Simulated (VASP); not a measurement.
A run of VASP 6.6.1:

The input INCAR:

```
SYSTEM = Ti
PREC = Accurate
ENCUT = 500
EDIFF = 1E-6
ISMEAR = -1
SIGMA = 0.1
LREAL = .False.
LASPH = .True.
NELM = 120
ALGO = Normal
ISIF = 2
LWAVE = .False.
LCHARG = .False.
GGA = PS
NBANDS = 12
GGA_COMPAT = .False.
```

File KPOINTS:

```
regular mesh
0
Gamma
  15 15 15
  0 0 0
```

The input POSCAR:

```
Ti
1.0
    0.0000000000      2.0503000000      1.9900009803
    2.0503000000      0.0000000000      1.9900009803
    2.0503000000      2.0503000000      0.0000000000
Ti
1
Direct
    0.0000000000      0.0000000000      0.0000000000
```

Potentials or basis: VASP PAW PBE potentials, release 64 (Ti_sv).

Launch:

```bash
$ cat potpaw_PBE.64/Ti_sv/POTCAR > POTCAR
$ mpirun -np 1 vasp_std > vasp.out
```

Hardware: 1 thread of Intel(R) Xeon(R) Processor (Emerald Rapids) (shared host).

Question: How long does it take, and how much memory?

Answer: It took 28 s on 1 thread of Intel(R) Xeon(R) Processor (Emerald Rapids) (shared host), peak memory 0.18 GiB. Counts: scf iterations 12, k points 288.
